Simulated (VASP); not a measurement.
Crystal: TlBr.

```xyz
2
Lattice="3.9462 0.0000 0.0000 0.0000 3.9462 0.0000 0.0000 0.0000 3.9462" Properties=species:S:1:pos:R:3 pbc="T T T"
Tl    0.0000    0.0000    0.0000
Br    1.9731    1.9731    1.9731
```

Base run:

| Item | Value |
| --- | --- |
| Program | VASP 6.6.1 |
| Functional | HSE06 |
| Potentials or basis | VASP PAW PBE potentials, release 64 (Tl_d, Br) |
| Cutoff | 400 eV |
| k mesh | 4 × 4 × 4 |
| Occupations | gaussian, width 0.01 eV |
| Spin | no spin polarisation |

Its results: band gap on the k mesh 2.47 eV; pressure 1.6 GPa.

Q: After a change of settings the same cell gave: band gap on the k mesh 1.78 eV; pressure 2.0 GPa. Which change was it?
A. functional from HSE06 to PBEsol; cutoff from 400 eV to 500 eV; k mesh from 4 × 4 × 4 to 2 × 2 × 2
B. functional from HSE06 to r2SCAN; cutoff from 400 eV to 550 eV
C. functional from HSE06 to PBE; cutoff from 400 eV to 500 eV
D. functional from HSE06 to r2SCAN; cutoff from 400 eV to 550 eV; k mesh from 4 × 4 × 4 to 2 × 2 × 2

A: C.

Caveats: spin-orbit coupling is left out, which moves the levels of the heavy elements; the PAW data sets were made with another functional, which shifts forces and pressure a little (at least some runs).

Wall-clock times with 2 atoms in the input: PBEsol single point, 11 s; PBE single point (2 runs), 18 to 34 s each; r2SCAN single point (2 runs), 66 to 82 s each; HSE06 single point, 15 min. They ran on one MPI rank of Intel Xeon 8259CL. Launch command: `mpirun -np 1 vasp_std > vasp.out`. This isn't a like-for-like benchmark. The hosts were shared, so the times are rough.
